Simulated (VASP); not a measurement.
Wanted: the native input for a VASP 6.6.1 run.

- Task: single point
- Functional: PBE
- Dispersion: D3(BJ)
- Potentials or basis: VASP PAW PBE potentials, release 64 (Te, Pt, H)
- Cutoff: 400 eV
- k mesh: 9 × 9 × 1
- Occupations: gaussian, width 0.05 eV
- Spin: collinear spin
- Starting moments: [0.0, 0.0, 0.0, 1.0] μB
- Dipole correction: yes
- Further INCAR settings: ALGO = Normal; EDIFF = 1e-06; NBANDS = 24; NELMDL = -8

The structure of Te2HPt lies in POSCAR:

```
Te2HPt
1.0
    3.9734936749      0.0000000000      0.0000000000
   -1.9867468374      3.4411464642      0.0000000000
    0.0000000000      0.0000000000     19.9167329162
Te Pt H
2 1 1
Direct
    0.6666666667      0.3333333333      0.2008361520
    0.3333333333      0.6666666667      0.3422616021
    0.0000000000      0.0000000000      0.2715488771
    0.3333333333      0.6666666667      0.4677841971
```

These files were run (other wordings do the same):

INCAR

```
SYSTEM = Te2HPt
PREC = Accurate ; ENCUT = 400
EDIFF = 1E-6 ; ISMEAR = 0
SIGMA = 0.05 ; LREAL = .False.
LASPH = .True. ; NELM = 200
ALGO = Normal ; ISIF = 2
LWAVE = .False. ; LCHARG = .True.
ISPIN = 2 ; MAGMOM = 0 0 0 1
LORBIT = 11 ; LMAXMIX = 4
LDIPOL = .True. ; IDIPOL = 3
DIPOL = 0.5 0.5 0.321 ; GGA = PE
IVDW = 12 ; LELF = .True.
LVHAR = .True. ; LVACPOTAV = .True.
NBANDS = 24 ; GGA_COMPAT = .False.
NELMDL = -8
```

KPOINTS

```
regular mesh
0
Gamma
  9 9 1
  0 0 0
```

Potentials or basis: VASP PAW PBE potentials, release 64 (Te, Pt, H).

The run is started by

```bash
$ cat potpaw_PBE.64/Te/POTCAR potpaw_PBE.64/Pt/POTCAR potpaw_PBE.64/H/POTCAR > POTCAR
$ mpirun -np 1 vasp_std > vasp.out
```

It gave:

```json
{
  "Largest force": "0.522 eV/Å",
  "Band gap on the k mesh": "0.09 eV (least direct gap 0.47 eV)",
  "Net moment": "0.98 μB per cell",
  "Site moments": "Te +0.07, +0.03; Pt +0.11; H +0.29 μB",
  "Valence electrons inside the program's atomic spheres": "Te 3.34, 3.32; Pt 9.39; H 0.39",
  "Dispersion energy per atom": "-0.276 eV"
}
```

Caveat: spin-orbit coupling is left out, which moves the levels of the heavy elements.

It took 9 min on 1 thread of Intel Xeon 8259CL, with other jobs on the host, peak memory 0.46 GiB.
